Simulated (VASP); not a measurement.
# In2GaN3 (I-4m2) in VASP: a series of runs

In2GaN3 is run at these levels: PBE; tasks: single point.

All numbers are computed with VASP 6.6.1; they aren't measurements. Logs are shortened: lines on timing, memory, paths and dates and some standing lists are left out, and cuts for length are marked.

## 1. The cell of the first run

Symmetry: I-4m2, No. 119, tetragonal system. Conventional cell: a = 3.369 Å, b = 3.369 Å, c = 14.447 Å, α = 90.00°, β = 90.00°, γ = 90.00°. Ga (site symmetry -4m2) has 4 N at 1.97 Å within 2.6 Å. N (site symmetry 2mm) has 2 Ga at 1.97 Å and 2 In at 2.13 Å within 2.6 Å. Within 2.8 Å of N (site symmetry -4m2) lie 4 In at 2.12 Å. In (site symmetry 2mm) has 4 N at 2.12 to 2.13 Å within 2.8 Å.

## 2. Single point, PBE (13.66 Å³/atom)

Input file INCAR:

```
SYSTEM = In2GaN3
PREC = Accurate
ENCUT = 520
EDIFF = 1E-7
ISMEAR = -1
SIGMA = 0.02
LREAL = .FALSE.
LASPH = .TRUE.
NELM = 60
ALGO = Normal
ISIF = 2
LWAVE = .FALSE.
LCHARG = .FALSE.
GGA = PE
NBANDS = 36
```

Input file KPOINTS:

```
regular mesh
0
G
  8 8 8
  0 0 0
```

Input file POSCAR:

```
In2GaN3
1.0
   -1.6842666302      1.6842666302      7.2233954067
    1.6842666302     -1.6842666302      7.2233954067
    1.6842666302      1.6842666302     -7.2233954067
Ga N In
1 3 2
Direct
    0.0000000000      0.0000000000      0.0000000000
    0.4292491012      0.9292491012      0.5000000000
    0.7500000000      0.2500000000      0.5000000000
    0.0707508988      0.5707508988      0.5000000000
    0.3393115165      0.3393115165      0.0000000000
    0.6606884835      0.6606884835      0.0000000000
```

Potentials or basis: VASP PAW PBE potentials, release 64 (Ga_d, N, In_d).

Started as:

```sh
> cat potpaw_PBE.64/Ga_d/POTCAR potpaw_PBE.64/N/POTCAR potpaw_PBE.64/In_d/POTCAR > POTCAR
> mpirun -np 1 vasp_std > vasp.out
```

OUTCAR:

```text
SYSTEM = In2GaN3
   PREC = Accurate
   ENCUT = 520
   EDIFF = 1E-7
   ISMEAR = -1
   LREAL = .FALSE.
   LASPH = .TRUE.
   NELM = 60
   ISIF = 2
   GGA = PE

 ion  position               nearest neighbor table
   1  0.000  0.000  0.000-   4 1.97   2 1.97   4 1.97   2 1.97   5 3.33   6 3.33   6 3.33   6 3.33
                             5 3.33   5 3.33   6 3.33   5 3.33
   2  0.429  0.929  0.500-   1 1.97   1 1.97   5 2.13   5 2.13
   3  0.750  0.250  0.500-   5 2.12   6 2.12   5 2.12   6 2.12
   4  0.071  0.571  0.500-   1 1.97   1 1.97   6 2.13   6 2.13
   5  0.339  0.339  0.000-   3 2.12   3 2.12   2 2.13   2 2.13   1 3.33   1 3.33   1 3.33   1 3.33
                             6 3.51   6 3.51   6 3.51   6 3.51
   6  0.661  0.661  0.000-   3 2.12   3 2.12   4 2.13   4 2.13   1 3.33   1 3.33   1 3.33   1 3.33
                             5 3.51   5 3.51   5 3.51   5 3.51

  LATTYP: Found a body centered tetragonal cell.
 ALAT       =     3.3685332604
 C/A-ratio  =     4.2887481573

  Lattice vectors:

 A1 = (  -1.6842666302,   1.6842666302,   7.2233954067)
 A2 = (   1.6842666302,  -1.6842666302,   7.2233954067)
 A3 = (   1.6842666302,   1.6842666302,  -7.2233954067)

Analysis of symmetry for initial positions (statically):
=====================================================================
 Subroutine PRICEL returns:
 Original cell was already a primitive cell.

 Routine SETGRP: Setting up the symmetry group for a
 body centered tetragonal supercell.

 Subroutine GETGRP returns: Found  8 space group operations
 (whereof  8 operations were pure point group operations)
 out of a pool of 16 trial point group operations.

The static configuration has the point symmetry D_2d.

Analysis of symmetry for dynamics (positions and initial velocities):
=====================================================================
 Subroutine PRICEL returns:
 Original cell was already a primitive cell.

 Routine SETGRP: Setting up the symmetry group for a
 body centered tetragonal supercell.

 Subroutine GETGRP returns: Found  8 space group operations
 (whereof  8 operations were pure point group operations)
 out of a pool of 16 trial point group operations.

The dynamic configuration has the point symmetry D_2d.

 Subroutine INISYM returns: Found  8 space group operations
 (whereof  8 operations are pure point group operations),
 and found     1 'primitive' translations

----------------------------------------------------------------------------------------

                                     Primitive cell

  volume of cell :      81.9640

  direct lattice vectors                    reciprocal lattice vectors
    -1.684266630  1.684266630  7.223395407     0.000000000  0.296865111  0.069219525
     1.684266630 -1.684266630  7.223395407     0.296865111  0.000000000  0.069219525
     1.684266630  1.684266630 -7.223395407     0.296865111  0.296865111  0.000000000

  length of vectors
     7.605981157  7.605981157  7.605981157     0.304828209  0.304828209  0.419830666

  position of ions in fractional coordinates (direct lattice)
     0.000000000  0.000000000  0.000000000
     0.429249101  0.929249101  0.500000000
     0.750000000  0.250000000  0.500000000
     0.070750899  0.570750899  0.500000000
     0.339311516  0.339311516  0.000000000
     0.660688484  0.660688484  0.000000000

  ion indices of the primitive-cell ions
   primitive index   ion index
                 1           1
                 2           2
                 3           3
                 4           4
                 5           5
                 6           6

----------------------------------------------------------------------------------------

 KPOINTS: regular mesh

Automatic generation of k-mesh.
 Grid dimensions read from file:
 generate k-points for:    8    8    8

 Generating k-lattice:

  Cartesian coordinates                     Fractional coordinates (reciprocal lattice)
     0.000000000  0.037108139  0.008652441     0.125000000  0.000000000  0.000000000
     0.037108139  0.000000000  0.008652441     0.000000000  0.125000000  0.000000000
     0.037108139  0.037108139  0.000000000     0.000000000  0.000000000  0.125000000

  Length of vectors
     0.038103526  0.038103526  0.052478833

  Shift w.r.t. Gamma in fractional coordinates (k-lattice)
     0.000000000  0.000000000  0.000000000

 Subroutine IBZKPT returns following result:
 ===========================================

 Found     59 irreducible k-points:

 Following reciprocal coordinates:
            Coordinates               Weight
  0.000000  0.000000  0.000000      1.000000
  0.125000  0.000000  0.000000      8.000000
  0.250000  0.000000  0.000000      8.000000
  0.375000  0.000000 -0.000000      8.000000
  0.500000  0.000000  0.000000      4.000000
  0.125000  0.125000  0.000000      8.000000
[... 16 lines left out ...]
  0.250000  0.125000  0.125000     16.000000
  0.375000  0.125000  0.125000      8.000000
 [... further k-points ...]
   k-points           NKPTS =     59   k-points in BZ     NKDIM =     59   number of bands    NBANDS=     36
   number of dos      NEDOS =    301   number of ions     NIONS =      6
   total plane-waves  NPLWV = 216000
   dimension x,y,z NGX =    60 NGY =   60 NGZ =   60
   dimension x,y,z NGXF=   120 NGYF=  120 NGZF=  120
   ions per type =               1   3   2
   NGX,Y,Z   is equivalent  to a cutoff of  13.11, 13.11, 13.11 a.u.
   NGXF,Y,Z  is equivalent  to a cutoff of  26.23, 26.23, 26.23 a.u.
 SYSTEM =  In2GaN3
   PREC   = accura    normal or accurate (medium, high low for compatibility)
   ISTART =      0    job   : 0-new  1-cont  2-samecut
   ICHARG =      2    charge: 1-file 2-atom 10-const
   ISPIN  =      1    spin polarized calculation?
   LNONCOLLINEAR =      F non collinear calculations
   LSORBIT =      F    spin-orbit coupling
   LASPH  =      T    aspherical Exc in radial PAW
   ENCUT  =  520.0 eV  38.22 Ry    6.18 a.u.  14.14 14.14 14.14*2*pi/ulx,y,z
   NELM   =     60;   NELMIN=  2; NELMDL= -5     # of ELM steps
   EDIFF  = 0.1E-06   stopping-criterion for ELM
   LREAL  =      F    real-space projection
   EDIFFG = 0.1E-05   stopping-criterion for IOM
   NSW    =      0    number of steps for IOM
   IBRION =     -1    ionic relax: 0-MD 1-quasi-New 2-CG
   NFREE  =      0    steps in history (QN), initial steepest desc. (CG)
   ISIF   =      2    stress and relaxation
   ISYM   =      2    0-nonsym 1-usesym 2-fastsym
   POTIM  = 0.5000    time-step for ionic-motion
   TEBEG  =    0.0;   TEEND  =   0.0 temperature during run
   PSTRESS=    0.0 pullay stress
   NELECT =      54.0000    total number of electrons
   NUPDOWN=      -1.0000    fix difference up-down
   EMIN   =  10.00;   EMAX   =-10.00  energy-range for DOS
   EFERMI =   0.00;   METHOD = LEGACY
   ISMEAR =    -1;   SIGMA  =   0.02  broadening in eV -4-tet -1-fermi 0-gaus
   EFERMI_NEDOS =   21; number of points for ismear=-14 and -15
   IALGO  =     38    algorithm
   IMIX   =      4    mixing-type and parameters
     AMIX     =   0.40;   BMIX     =  1.00
     AMIX_MAG =   1.60;   BMIX_MAG =  1.00
  volume/ion in A,a.u.               =      13.66        92.19
  Fermi-wavevector in a.u.,A,eV,Ry     =   1.424509  2.691931 27.609277  2.029225
  Thomas-Fermi vector in A             =   2.544992
   LORBIT       =      0    0 simple, 1 ext, 2 COOP (PROOUT), +10 PAW based schemes
   GGA     = PE    functional components
   LHFCALC =     F    Hartree Fock is set to
   AEXX    =    0.0000 exact exchange contribution
   IVDW    =     0    specifies the selected vdW correction
   LEPSILON=     F    determine dielectric tensor
   LRPA    =     F    only Hartree local field effects (RPA)
 non-spin polarized calculation
  energy-cutoff  :      520.00
  volume of cell :       81.96
 maximum number of plane-waves:      2226
 NGX is ok and might be reduce to    60
   NGX = 29   NGY = 29   NGZ = 29

 number of electron      54.0000005 magnetization

 Free energy of the ion-electron system (eV)
  ---------------------------------------------------
  ext. energy  EPLUGINS =         0.00000000
  ---------------------------------------------------
  free energy    TOTEN  =       -33.11137938 eV

  energy without entropy =      -33.11133692  energy(sigma->0) =      -33.11135815

 E-fermi :   6.7685     XC(G=0): -11.1665

 val. band max:        6.6906064480   @ k =   0.0000   0.0000   0.0000
 cond. band min:       6.8246229763   @ k =   0.0000   0.0000   0.0000
 fundamental gap:      0.1340165284
 Fermi energy:         6.7684890998

 k-point     1 :       0.0000    0.0000    0.0000
  band No.  band energies     occupation
      1      -8.7195      2.00000
      2      -8.3717      2.00000
      3      -8.2759      2.00000
      4      -6.9344      2.00000
      5      -6.9344      2.00000
      6      -6.9102      2.00000
[... 28 lines left out ...]
     35      16.4959      0.00000
     36      16.5577      0.00000

 k-point     2 :       0.1250    0.0000    0.0000
  band No.  band energies     occupation
      1      -8.6639      2.00000
      2      -8.3690      2.00000
      3      -8.2776      2.00000
      4      -6.9255      2.00000
      5      -6.8946      2.00000
      6      -6.8751      2.00000
[... 28 lines left out ...]
     35      16.5895      0.00000
     36      16.6649      0.00000

 k-point     3 :       0.2500    0.0000    0.0000
  band No.  band energies     occupation
      1      -8.5582      2.00000
      2      -8.3719      2.00000
      3      -8.2855      2.00000
      4      -6.9070      2.00000
      5      -6.8513      2.00000
      6      -6.8222      2.00000
[... 28 lines left out ...]
     35      16.2975      0.00000
     36      16.8990      0.00000

 k-point     4 :       0.3750    0.0000   -0.0000
  band No.  band energies     occupation
      1      -8.5030      2.00000
      2      -8.3881      2.00000
      3      -8.2857      2.00000
      4      -6.8952      2.00000
      5      -6.8529      2.00000
      6      -6.7839      2.00000
[... 28 lines left out ...]
     35      15.8468      0.00000
     36      16.6188      0.00000

 k-point     5 :       0.5000    0.0000    0.0000
  band No.  band energies     occupation
      1      -8.4954      2.00000
      2      -8.3998      2.00000
      3      -8.2799      2.00000
      4      -6.8932      2.00000
      5      -6.8555      2.00000
      6      -6.7683      2.00000
[... 655 lines left out ...]
 k-point    22 :       0.1250    0.1250    0.1250
  band No.  band energies     occupation
      1      -8.4554      2.00000
      2      -8.3683      2.00000
      3      -8.2954      2.00000
      4      -6.8699      2.00000
      5      -6.8085      2.00000
      6      -6.7435      2.00000
[... 28 lines left out ...]
     35      15.4855      0.00000
     36      16.5161      0.00000

 k-point    23 :       0.2500    0.1250    0.1250
  band No.  band energies     occupation
      1      -8.4205      2.00000
      2      -8.3835      2.00000
      3      -8.3002      2.00000
      4      -6.8539      2.00000
      5      -6.8061      2.00000
      6      -6.7575      2.00000
[... 28 lines left out ...]
     35      15.5744      0.00000
     36      16.2913      0.00000

 k-point    24 :       0.3750    0.1250    0.1250
  band No.  band energies     occupation
      1      -8.4161      2.00000
      2      -8.3968      2.00000
      3      -8.2958      2.00000
      4      -6.8485      2.00000
      5      -6.8043      2.00000
      6      -6.7707      2.00000
[... 28 lines left out ...]
     35      15.4429      0.00000
     36      16.4986      0.00000

 [... further k-points ...]

------------------------ aborting loop because EDIFF is reached ----------------------------------------

  FORCE on cell =-STRESS in cart. coord.  units (eV):
  Direction    XX          YY          ZZ          XY          YZ          ZX
  --------------------------------------------------------------------------------------
  -------------------------------------------------------------------------------------
  Total        5.0031915      5.0031915      5.1288961      0.0000000      0.0000000      0.0000000
  in kB       97.7990500     97.7990500    100.2562402      0.0000000      0.0000000      0.0000000
  external PRESSURE =      98.6181134 kB  Pullay stress =       0.0000000 kB

 VOLUME and BASIS-vectors are now :
 -----------------------------------------------------------------------------
  energy-cutoff  :      520.00
  volume of cell :       81.96
      direct lattice vectors                 reciprocal lattice vectors
    -1.684266630  1.684266630  7.223395407     0.000000000  0.296865111  0.069219525
     1.684266630 -1.684266630  7.223395407     0.296865111  0.000000000  0.069219525
     1.684266630  1.684266630 -7.223395407     0.296865111  0.296865111  0.000000000

 POSITION                                       TOTAL-FORCE (eV/Angst)
 -----------------------------------------------------------------------------------
      0.00000      0.00000      0.00000         0.000000     -0.000000      0.000000
      1.68427     -0.00000      6.20127         0.000000     -0.000000      0.107426
     -0.00000      1.68427      3.61170         0.000000     -0.000000      0.000000
      1.68427      0.00000      1.02212         0.000000     -0.000000     -0.107426
      0.00000      0.00000      4.90196        -0.000000      0.000000      0.019310
      0.00000      0.00000      9.54483        -0.000000      0.000000     -0.019310
 -----------------------------------------------------------------------------------
    total drift:                               -0.000000      0.000000      0.000000

  FREE ENERGIE OF THE ION-ELECTRON SYSTEM (eV)
  ---------------------------------------------------
  free  energy   TOTEN  =       -33.1113793791 eV

  energy  without entropy=      -33.1113369154  energy(sigma->0) =      -33.11135815
```

Run time: 5.8 min. Hardware: 1 thread of Intel Xeon 6975P-C (Granite Rapids), shared host; peak memory 0.57 GiB.

Results:

| Quantity | Value |
| --- | --- |
| Free energy | -33.1114 eV |
| Pressure | 9.9 GPa |
| Largest force | 0.107 eV/Å |
| Band gap on the k mesh | 0.13 eV |

Forces on the atoms (eV/Å):
```
Ga   0.000  0.000  0.000
N    0.000  0.000  0.107
N    0.000  0.000  0.000
N    0.000  0.000 -0.107
In   0.000  0.000  0.019
In   0.000  0.000 -0.019
```

Stress tensor (GPa, compression positive):
```
 9.78  0.00  0.00
 0.00  9.78  0.00
 0.00  0.00 10.03
```

Caveat: the cell stands under pressure; spin-orbit coupling is left out, which moves the levels of the heavy elements. A k mesh can miss the band edges.

## 3. Single point, PBE (14.10 Å³/atom)

This run uses another cell than the first one, of 14.10 Å³/atom.

Input file INCAR:

```
SYSTEM = In2GaN3
ALGO = Normal
EDIFF = 1E-6
ENCUT = 520
GGA = PE
ISIF = 2
ISMEAR = -1
LASPH = .TRUE.
LCHARG = .FALSE.
LREAL = .FALSE.
LWAVE = .FALSE.
NBANDS = 36
NELM = 80
PREC = Accurate
SIGMA = 0.02
```

Input file KPOINTS:

```
k-points
0
G
  8 8 8
  0 0 0
```

Edit POSCAR of step 2 so:

```diff
@@ -2,5 +2,5 @@
 1.0
-   -1.6842666302      1.6842666302      7.2233954067
-    1.6842666302     -1.6842666302      7.2233954067
-    1.6842666302      1.6842666302     -7.2233954067
+   -1.7019970555      1.7019970555      7.2994367359
+    1.7019970555     -1.7019970555      7.2994367359
+    1.7019970555      1.7019970555     -7.2994367359
 Ga N In
```

Potentials or basis: VASP PAW PBE potentials, release 64 (Ga_d, N, In_d).

Started as:

```sh
> cat potpaw_PBE.64/Ga_d/POTCAR potpaw_PBE.64/N/POTCAR potpaw_PBE.64/In_d/POTCAR > POTCAR
> mpirun -np 1 vasp_std > vasp.out
```

Run time: 5.8 min. Hardware: 1 thread of Intel Xeon 6975P-C (Granite Rapids), shared host; peak memory 0.55 GiB.

The run converged. Its results:

```
Free energy   : -33.2304 eV
Pressure      : 4.6 GPa
Largest force : 0.053 eV/Å
```

Forces in eV/Å, atoms in the order of the input:
```
Ga   0.000  0.000  0.000
N    0.000  0.000  0.053
N    0.000  0.000  0.000
N    0.000  0.000 -0.053
In   0.000  0.000  0.009
In   0.000  0.000 -0.009
```

Stress tensor (GPa, compression positive):
```
4.57 0.00 0.00
0.00 4.57 0.00
0.00 0.00 4.69
```

Levels at points of the mesh, in eV from the Fermi level:
```csv
k point,band 25,band 26,band 27,band 28,band 29,band 30
"(0.00, 0.00, 0.00)",-0.30,-0.03,-0.03,-0.01,3.49,3.49
"(0.50, 0.00, 0.00)",-0.97,-0.75,-0.68,3.23,4.22,4.53
"(0.50, 0.50, 0.00)",-3.04,-2.47,-2.37,2.93,4.44,4.83
"(0.50, 0.50, 0.50)",-0.88,-0.52,-0.52,2.02,2.38,3.26
```

Caveat: the cell stands under pressure; spin-orbit coupling is left out, which moves the levels of the heavy elements.

[end of part 1 of 2]
